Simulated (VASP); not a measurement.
Runs of VASP 6.6.1 on HfN. The structure is that of space group I4/mmm (No. 139), or close to it. The cells are those of the table. 

| cell | gap on the mesh (eV) | pressure (GPa) |
| --- | --- | --- |
| a = 3.130, b = 3.130, c = 3.373 Å, angles 57.4, 57.4, 65.2°, 2 atoms | none | (a) |
| a = 3.106, b = 3.106, c = 3.586 Å, angles 54.7, 54.7, 70.5°, 2 atoms | none | 97.1 |
| a = 3.110, b = 3.110, c = 3.688 Å, angles 53.6, 53.6, 72.7°, 2 atoms | none | 131.4 |
| a = 3.156, b = 3.156, c = 3.285 Å, angles 58.6, 58.6, 62.7°, 2 atoms | none | 7.7 |
| a = 3.321, b = 3.321, c = 3.006 Å, angles 63.1, 63.1, 53.8°, 2 atoms | none | (b) |

Alike in all rows: task single point; level PBE; potentials or basis VASP PAW PBE potentials, release 64 (Hf_pv, N); no spin polarisation; k mesh 20 × 20 × 20; cutoff (eV) 520; smearing gaussian 0.1 eV.

**Question.** Estimate the missing entries.

**Answer.** (a) 22.3; (b) 23.6.

Caveats: spin-orbit coupling is left out, which moves the levels of the heavy elements; an odd number of electrons without spin polarisation forces a metal; a magnetic or distorted state may lie lower; the stress differs along the axes, from -14 to 96 GPa (at least some runs); the stress differs along the axes, from -10 to 312 GPa (at least some runs); the stress differs along the axes, from -0 to 395 GPa (at least some runs); the stress differs along the axes, from -8 to 40 GPa (at least some runs).

A k mesh can miss the band edges, and the runs leave out spin-orbit coupling on Hf.

A gap of «none» marks levels without a gap at the run's occupations.

Timing: 5 timed runs behind this (PBE single point; inputs of 2 atoms) needed 82 s to 3.1 min of wall time each (median 2.4 min), on one MPI rank of Intel Xeon Platinum 8259CL (Skylake/Cascade Lake). Launch command: `mpirun -np 1 vasp_std > vasp.out`. The hosts were shared with other jobs.
